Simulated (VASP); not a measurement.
# Hf4Si (P4/nbm) in VASP: relaxation of cell and atoms with PBE

Aim: the relaxation of cell and atoms of Hf4Si with PBE.

Program: VASP 6.6.1. These are calculated values, not measurements. Logs are shortened: lines on timing, memory, paths and dates and some standing lists are left out, and cuts for length are marked.

## Step 1: The cell of the first run

Symmetry: P4/nbm, No. 125, tetragonal system. The conventional cell has a = 6.100 Å, b = 6.100 Å, c = 5.400 Å, α = 90.00°, β = 90.00°, γ = 90.00°. Hf (site symmetry m) has 2 Si at 2.64 Å and 11 Hf at 2.95 to 3.48 Å within 3.5 Å. Within 3.5 Å of Si (site symmetry 422) lie 8 Hf at 2.64 Å.

## Step 2: Relaxation of cell and atoms, PBE

The input, INCAR:

```
PREC = Accurate
ENCUT = 600
EDIFF = 1E-6
ISMEAR = 0
SIGMA = 0.2
LREAL = False
LASPH = True
NELM = 100
ALGO = Fast
ISIF = 3
LWAVE = False
LCHARG = False
GGA = PE
IBRION = 2
NSW = 36
EDIFFG = -0.08
```

The input, KPOINTS:

```
Automatic mesh
0
Gamma
  3 3 3
```

The input, POSCAR:

```
Hf4Si
1.0
    6.1000000000      0.0000000000      0.0000000000
    0.0000000000      6.1000000000      0.0000000000
    0.0000000000      0.0000000000      5.4000000000
Hf Si
8 2
Direct
    0.6750000000      0.1750000000      0.7450000000
    0.8250000000      0.6750000000      0.7450000000
    0.3250000000      0.1750000000      0.2550000000
    0.6750000000      0.8250000000      0.2550000000
    0.1750000000      0.3250000000      0.7450000000
    0.8250000000      0.3250000000      0.2550000000
    0.1750000000      0.6750000000      0.2550000000
    0.3250000000      0.8250000000      0.7450000000
    0.5000000000      0.5000000000      0.0000000000
    0.0000000000      0.0000000000      0.0000000000
```

Potentials or basis: VASP PAW PBE potentials, release 64 (Hf_pv, Si).

Launch:

```sh
$ cat potpaw_PBE.64/Hf_pv/POTCAR potpaw_PBE.64/Si/POTCAR > POTCAR
$ mpirun -np 1 vasp_std > vasp.out
```

OUTCAR:

```text
PREC = Accurate
   ENCUT = 600
   EDIFF = 1E-6
   ISMEAR = 0
   LREAL = False
   LASPH = True
   NELM = 100
   ISIF = 3
   GGA = PE
   IBRION = 2
   NSW = 36
   EDIFFG = -0.08

 ion  position               nearest neighbor table
   1  0.675  0.175  0.745-   9 2.64  10 2.64   6 2.95   8 3.02   6 3.04   2 3.18   5 3.18   2 3.18
                             5 3.18   4 3.40   3 3.40   4 3.48   3 3.48
   2  0.825  0.675  0.745-   9 2.64  10 2.64   4 2.95   5 3.02   4 3.04   1 3.18   8 3.18   1 3.18
                             8 3.18   7 3.40   6 3.40   6 3.48   7 3.48
   3  0.325  0.175  0.255-   9 2.64  10 2.64   5 2.95   4 3.02   5 3.04   7 3.18   6 3.18   7 3.18
                             6 3.18   8 3.40   1 3.40   1 3.48   8 3.48
   4  0.675  0.825  0.255-   9 2.64  10 2.64   2 2.95   3 3.02   2 3.04   7 3.18   6 3.18   6 3.18
                             7 3.18   8 3.40   1 3.40   1 3.48   8 3.48
   5  0.175  0.325  0.745-   9 2.64  10 2.64   3 2.95   2 3.02   3 3.04   1 3.18   8 3.18   8 3.18
                             1 3.18   7 3.40   6 3.40   6 3.48   7 3.48
   6  0.825  0.325  0.255-   9 2.64  10 2.64   1 2.95   7 3.02   1 3.04   3 3.18   4 3.18   4 3.18
                             3 3.18   2 3.40   5 3.40   2 3.48   5 3.48
   7  0.175  0.675  0.255-   9 2.64  10 2.64   8 2.95   6 3.02   8 3.04   4 3.18   3 3.18   3 3.18
                             4 3.18   5 3.40   2 3.40   5 3.48   2 3.48
   8  0.325  0.825  0.745-   9 2.64  10 2.64   7 2.95   1 3.02   7 3.04   5 3.18   2 3.18   5 3.18
                             2 3.18   3 3.40   4 3.40   4 3.48   3 3.48
   9  0.500  0.500  0.000-   1 2.64   2 2.64   3 2.64   4 2.64   5 2.64   6 2.64   7 2.64   8 2.64

  10  0.000  0.000  0.000-   1 2.64   2 2.64   3 2.64   4 2.64   5 2.64   6 2.64   7 2.64   8 2.64

  LATTYP: Found a simple tetragonal cell.
 ALAT       =     6.1000000000
 C/A-ratio  =     0.8852459016

  Lattice vectors:

 A1 = (   6.1000000000,   0.0000000000,   0.0000000000)
 A2 = (   0.0000000000,   6.1000000000,   0.0000000000)
 A3 = (   0.0000000000,   0.0000000000,   5.4000000000)

Analysis of symmetry for initial positions (statically):
=====================================================================
 Subroutine PRICEL returns:
 Original cell was already a primitive cell.

 Routine SETGRP: Setting up the symmetry group for a
 simple tetragonal supercell.

 Subroutine GETGRP returns: Found 16 space group operations
 (whereof  8 operations were pure point group operations)
 out of a pool of 16 trial point group operations.

The static configuration has the point symmetry D_4 .
 The point group associated with its full space group is D_4h.

Analysis of symmetry for dynamics (positions and initial velocities):
=====================================================================
 Subroutine PRICEL returns:
 Original cell was already a primitive cell.

 Routine SETGRP: Setting up the symmetry group for a
 simple tetragonal supercell.

 Subroutine GETGRP returns: Found 16 space group operations
 (whereof  8 operations were pure point group operations)
 out of a pool of 16 trial point group operations.

The dynamic configuration has the point symmetry D_4 .
 The point group associated with its full space group is D_4h.

 Subroutine INISYM returns: Found 16 space group operations
 (whereof  8 operations are pure point group operations),
 and found     1 'primitive' translations

----------------------------------------------------------------------------------------

                                     Primitive cell

  volume of cell :     200.9340

  direct lattice vectors                    reciprocal lattice vectors
     6.100000000  0.000000000  0.000000000     0.163934426  0.000000000  0.000000000
     0.000000000  6.100000000  0.000000000     0.000000000  0.163934426  0.000000000
     0.000000000  0.000000000  5.400000000     0.000000000  0.000000000  0.185185185

  length of vectors
     6.100000000  6.100000000  5.400000000     0.163934426  0.163934426  0.185185185

  position of ions in fractional coordinates (direct lattice)
     0.675000000  0.175000000  0.745000000
     0.825000000  0.675000000  0.745000000
     0.325000000  0.175000000  0.255000000
     0.675000000  0.825000000  0.255000000
     0.175000000  0.325000000  0.745000000
     0.825000000  0.325000000  0.255000000
     0.175000000  0.675000000  0.255000000
     0.325000000  0.825000000  0.745000000
     0.500000000  0.500000000  0.000000000
     0.000000000  0.000000000  0.000000000

  ion indices of the primitive-cell ions
   primitive index   ion index
                 1           1
                 2           2
                 3           3
                 4           4
                 5           5
                 6           6
                 7           7
                 8           8
                 9           9
                10          10

----------------------------------------------------------------------------------------

 KPOINTS: Automatic mesh

Automatic generation of k-mesh.
 Grid dimensions read from file:
 generate k-points for:    3    3    3

 Generating k-lattice:

  Cartesian coordinates                     Fractional coordinates (reciprocal lattice)
     0.054644809  0.000000000  0.000000000     0.333333333  0.000000000  0.000000000
     0.000000000  0.054644809  0.000000000     0.000000000  0.333333333  0.000000000
     0.000000000  0.000000000  0.061728395     0.000000000  0.000000000  0.333333333

  Length of vectors
     0.054644809  0.054644809  0.061728395

  Shift w.r.t. Gamma in fractional coordinates (k-lattice)
     0.000000000  0.000000000  0.000000000

 Subroutine IBZKPT returns following result:
 ===========================================

 Found      6 irreducible k-points:

 Following reciprocal coordinates:
            Coordinates               Weight
  0.000000  0.000000  0.000000      1.000000
  0.333333  0.000000  0.000000      4.000000
  0.333333  0.333333  0.000000      4.000000
  0.000000  0.000000  0.333333      2.000000
  0.333333  0.000000  0.333333      8.000000
  0.333333  0.333333  0.333333      8.000000
   k-points           NKPTS =      6   k-points in BZ     NKDIM =      6   number of bands    NBANDS=     52
   number of dos      NEDOS =    301   number of ions     NIONS =     10
   total plane-waves  NPLWV = 120000
   dimension x,y,z NGX =    50 NGY =   50 NGZ =   48
   dimension x,y,z NGXF=   100 NGYF=  100 NGZF=   96
   ions per type =               8   2
   NGX,Y,Z   is equivalent  to a cutoff of  13.63, 13.63, 14.78 a.u.
   NGXF,Y,Z  is equivalent  to a cutoff of  27.25, 27.25, 29.55 a.u.
 SYSTEM =  unknown system
   PREC   = accura    normal or accurate (medium, high low for compatibility)
   ISTART =      0    job   : 0-new  1-cont  2-samecut
   ICHARG =      2    charge: 1-file 2-atom 10-const
   ISPIN  =      1    spin polarized calculation?
   LNONCOLLINEAR =      F non collinear calculations
   LSORBIT =      F    spin-orbit coupling
   LASPH  =      T    aspherical Exc in radial PAW
   ENCUT  =  600.0 eV  44.10 Ry    6.64 a.u.  12.18 12.18 10.79*2*pi/ulx,y,z
   NELM   =    100;   NELMIN=  2; NELMDL= -5     # of ELM steps
   EDIFF  = 0.1E-05   stopping-criterion for ELM
   LREAL  =      F    real-space projection
   EDIFFG = -.8E-01   stopping-criterion for IOM
   NSW    =     36    number of steps for IOM
   IBRION =      2    ionic relax: 0-MD 1-quasi-New 2-CG
   NFREE  =      1    steps in history (QN), initial steepest desc. (CG)
   ISIF   =      3    stress and relaxation
   ISYM   =      2    0-nonsym 1-usesym 2-fastsym
   POTIM  = 0.5000    time-step for ionic-motion
   TEBEG  =    0.0;   TEEND  =   0.0 temperature during run
   PSTRESS=    0.0 pullay stress
   NELECT =      88.0000    total number of electrons
   NUPDOWN=      -1.0000    fix difference up-down
   EMIN   =  10.00;   EMAX   =-10.00  energy-range for DOS
   EFERMI =   0.00;   METHOD = LEGACY
   ISMEAR =     0;   SIGMA  =   0.20  broadening in eV -4-tet -1-fermi 0-gaus
   EFERMI_NEDOS =   21; number of points for ismear=-14 and -15
   IALGO  =     68    algorithm
   IMIX   =      4    mixing-type and parameters
     AMIX     =   0.40;   BMIX     =  1.00
     AMIX_MAG =   1.60;   BMIX_MAG =  1.00
  volume/ion in A,a.u.               =      20.09       135.60
  Fermi-wavevector in a.u.,A,eV,Ry     =   1.243229  2.349363 21.029425  1.545619
  Thomas-Fermi vector in A             =   2.377549
   LORBIT       =      0    0 simple, 1 ext, 2 COOP (PROOUT), +10 PAW based schemes
   GGA     = PE    functional components
   LHFCALC =     F    Hartree Fock is set to
   AEXX    =    0.0000 exact exchange contribution
   IVDW    =     0    specifies the selected vdW correction
   LEPSILON=     F    determine dielectric tensor
   LRPA    =     F    only Hartree local field effects (RPA)
 conjugate gradient relaxation of ions
 non-spin polarized calculation
 RMM-DIIS sequential band-by-band and
 Gauss-broadening in eV      SIGMA  =   0.20
  energy-cutoff  :      600.00
  volume of cell :      200.93
 maximum number of plane-waves:      6733
 NGX is ok and might be reduce to    50

--------------------------------------- Ionic step        1  -------------------------------------------

 number of electron      87.9999996 magnetization

 Free energy of the ion-electron system (eV)
  ---------------------------------------------------
  ext. energy  EPLUGINS =         0.00000000
  ---------------------------------------------------
  free energy    TOTEN  =       -91.48765813 eV

  energy without entropy =      -91.33506238  energy(sigma->0) =      -91.41136026

------------------------ aborting loop because EDIFF is reached ----------------------------------------

  FORCE on cell =-STRESS in cart. coord.  units (eV):
  Direction    XX          YY          ZZ          XY          YZ          ZX
  --------------------------------------------------------------------------------------
  -------------------------------------------------------------------------------------
  Total       10.3067207     10.3067207     16.0499051      0.0000000      0.0000000      0.0000000
  in kB       82.1821806     82.1821806    127.9763210      0.0000000      0.0000000      0.0000000
  external PRESSURE =      97.4468941 kB  Pullay stress =       0.0000000 kB
[... 113 lines left out ...]
  FREE ENERGIE OF THE ION-ELECTRON SYSTEM (eV)
  ---------------------------------------------------
  free  energy   TOTEN  =       -92.2353023547 eV

  energy  without entropy=      -92.0768000922  energy(sigma->0) =      -92.15605122

[... ionic steps 4 to 7 ...]

--------------------------------------- Ionic step        8  -------------------------------------------

 number of electron      87.9999992 magnetization

------------------------ aborting loop because EDIFF is reached ----------------------------------------
[... 83 lines left out ...]
--------------------------------------- Ionic step       10  -------------------------------------------

 number of electron      87.9999991 magnetization

 Free energy of the ion-electron system (eV)
  ---------------------------------------------------
  ext. energy  EPLUGINS =         0.00000000
  ---------------------------------------------------
  free energy    TOTEN  =       -92.57914334 eV

  energy without entropy =      -92.46866379  energy(sigma->0) =      -92.52390357

 E-fermi :   4.9355     XC(G=0): -11.0340

 val. band max:        4.9070079147   @ k =   0.3333   0.3333   0.3333
 cond. band min:       5.0504825462   @ k =   0.0000   0.0000   0.3333
 fundamental gap:      0.1434746314
 Fermi energy:         4.9355262864

 k-point     1 :       0.0000    0.0000    0.0000
  band No.  band energies     occupation
      1     -25.8542      2.00000
      2     -25.8455      2.00000
      3     -25.8085      2.00000
      4     -25.7097      2.00000
      5     -25.7013      2.00000
      6     -25.6444      2.00000
[... 356 lines left out ...]
  FREE ENERGIE OF THE ION-ELECTRON SYSTEM (eV)
  ---------------------------------------------------
  free  energy   TOTEN  =       -92.5791433425 eV

  energy  without entropy=      -92.4686637891  energy(sigma->0) =      -92.52390357

 reached required accuracy - stopping structural energy minimisation
```

Wall time 32 min (1 thread of Intel Xeon 8259CL, shared host); peak memory 0.39 GiB.

What came out:

```
Free energy                           : -92.5791 eV
Relaxed volume                        : 21.58 Å³/atom
Relaxed cell                          : a = 6.259 Å, b = 6.259 Å, c = 5.507 Å, α = 90.00°, β = 90.00°, γ = 90.00°
Space group after relaxing (to 0.1 Å) : P4/nbm (No. 125)
Energy gained by relaxing             : 109.1 meV/atom
Ionic steps                           : 10
Pressure after relaxing               : -0.1 GPa
Largest force after relaxing          : 0.053 eV/Å
Band gap on the k mesh                : zero (bands 44 and 45 overlap by 0.34 eV)
```

Forces on the atoms (eV/Å):
```
Hf  -0.003 -0.003  0.052
Hf   0.003 -0.003  0.052
Hf   0.003 -0.003 -0.052
Hf  -0.003  0.003 -0.052
Hf  -0.003  0.003  0.052
Hf   0.003  0.003 -0.052
Hf  -0.003 -0.003 -0.052
Hf   0.003  0.003  0.052
Si   0.000  0.000  0.000
Si   0.000  0.000  0.000
```

The path:
```
step  energy change (eV)  largest force (eV/Å)  pressure (GPa)  volume (Å³)
   1              0.0000                1.3505            9.74       200.93
   2             -0.1789                0.4801           -9.76       238.56
   3             -0.7476                0.8180           -2.13       220.09
   4             -0.9873                0.3752           -0.74       217.15
   5             -1.0196                0.0937           -0.09       215.67
   6             -1.0749                0.0555            0.44       214.67
   7             -1.0835                0.0825            0.75       214.11
   8             -1.0843                0.0924           -0.98       217.40
   9             -1.0888                0.0861           -0.16       215.82
  10             -1.0915                0.0526           -0.07       215.76
```

Final structure:
```cif
data_structure
_symmetry_space_group_name_H-M 'P 1'
_symmetry_Int_Tables_number 1
_cell_length_a 6.2592
_cell_length_b 6.2592
_cell_length_c 5.5071
_cell_angle_alpha 90.000
_cell_angle_beta 90.000
_cell_angle_gamma 90.000
_cell_volume 215.76
loop_
_atom_site_label
_atom_site_type_symbol
_atom_site_fract_x
_atom_site_fract_y
_atom_site_fract_z
_atom_site_occupancy
Hf1 Hf 0.66111 0.16111 0.74711 1
Hf2 Hf 0.83889 0.66111 0.74711 1
Hf3 Hf 0.33889 0.16111 0.25289 1
Hf4 Hf 0.66111 0.83889 0.25289 1
Hf5 Hf 0.16111 0.33889 0.74711 1
Hf6 Hf 0.83889 0.33889 0.25289 1
Hf7 Hf 0.16111 0.66111 0.25289 1
Hf8 Hf 0.33889 0.83889 0.74711 1
Si1 Si 0.50000 0.50000 0.00000 1
Si2 Si 0.00000 0.00000 0.00000 1
```

Caveat: the k points lie up to 0.38 Å⁻¹ apart in the final cell; spin-orbit coupling is left out, which moves the levels of the heavy elements; the relaxation stopped at a loose force limit of 0.08 eV/Å, so its end isn't a converged minimum.

The gap in the log of VASP goes by the Fermi energy; the results here count the filled bands.